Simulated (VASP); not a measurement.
Input of a VASP 6.6.1 run:

Contents of INCAR:

```
  PREC = Accurate
  ENCUT = 520
  EDIFF = 1E-6
  ISMEAR = -1
  SIGMA = 0.05
  LREAL = False
  LASPH = True
  NELM = 60
  ALGO = Normal
  ISIF = 2
  LWAVE = False
  LCHARG = False
  GGA = PE
  NBANDS = 18
```

KPOINTS

```
Automatic mesh
0
Gamma
  15 15 15
  0.5 0.5 0.5
```

POSCAR

```
Yb
1.0
   -2.0659143288      2.0659143288      2.0659143288
    2.0659143288     -2.0659143288      2.0659143288
    2.0659143288      2.0659143288     -2.0659143288
Yb
1
Direct
    0.0000000000      0.0000000000      0.0000000000
```

Potentials or basis: VASP PAW PBE potentials, release 64 (Yb).

Launch:

```console
$ cat potpaw_PBE.64/Yb/POTCAR > POTCAR
$ mpirun -np 1 vasp_std > vasp.out
```

Question: Estimate the pressure.

Answer: -0.3 GPa.

Question: Predict the band gap on the k mesh.

Answer: Zero (bands 12 and 13 overlap by 0.55 eV).

Caveat: spin-orbit coupling is left out, which moves the levels of the heavy elements. Spin polarisation is off, so any magnetic state and its effect on volume and gap are missing.

The PBE single point behind this took 3.1 min of wall time on one MPI rank of Intel Xeon Platinum 8488C (Sapphire Rapids). The host was shared with other jobs.
